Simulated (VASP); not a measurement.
Input of a VASP 6.6.1 run:

File INCAR:

```
SYSTEM = TiRh
ALGO = Normal
EDIFF = 1E-8
ENCUT = 400
GGA = PS
GGA_COMPAT = .FALSE.
ISIF = 2
ISMEAR = -1
LASPH = .TRUE.
LCHARG = .FALSE.
LEFG = .TRUE.
LREAL = .FALSE.
LWAVE = .FALSE.
NBANDS = 20
NELM = 120
PREC = Accurate
SIGMA = 0.05
```

File KPOINTS:

```
k-points
0
G
  11 11 10
  0 0 0
```

POSCAR

```
TiRh
1.0
    2.9581200000      0.0000000000      0.0000000000
    0.0000000000      2.9581200000      0.0000000000
    0.0000000000      0.0000000000      3.3500000000
Ti Rh
1 1
Direct
    0.5000000000      0.5000000000      0.5000000000
    0.0000000000      0.0000000000      0.0000000000
```

Potentials or basis: VASP PAW PBE potentials, release 64 (Ti_sv, Rh_pv).

Run with:

```bash
$ cat potpaw_PBE.64/Ti_sv/POTCAR potpaw_PBE.64/Rh_pv/POTCAR > POTCAR
$ mpirun -np 1 vasp_std > vasp.out
```

**Question.** Predict the band gap on the k mesh.

**Answer.** Zero (an odd number of electrons rules out a gap without spin polarisation).

**Question.** What does it give for the pressure?

**Answer.** -4.0 GPa.

Electric field gradients, principal values (V/Å²):
| atom | least | middle | greatest (by size) |
| --- | --- | --- | --- |
| 1 Ti | 2.433 | 2.433 | -4.867 |
| 2 Rh | -15.842 | -15.842 | 31.684 |

Caveat: the cell differs from its parent crystal (equal xx and yy strain of -1 %); the cell stands under tension; without QUAD_EFG the Cq values of the log hold for a quadrupole moment of 1 mb, not for the nuclei; the PAW data sets were made with another functional, which shifts forces and pressure a little.

Run time: the VASP run behind this (2 atoms in its input) took 50 s on one MPI rank of Intel Xeon 8481C. The host was shared with other jobs.
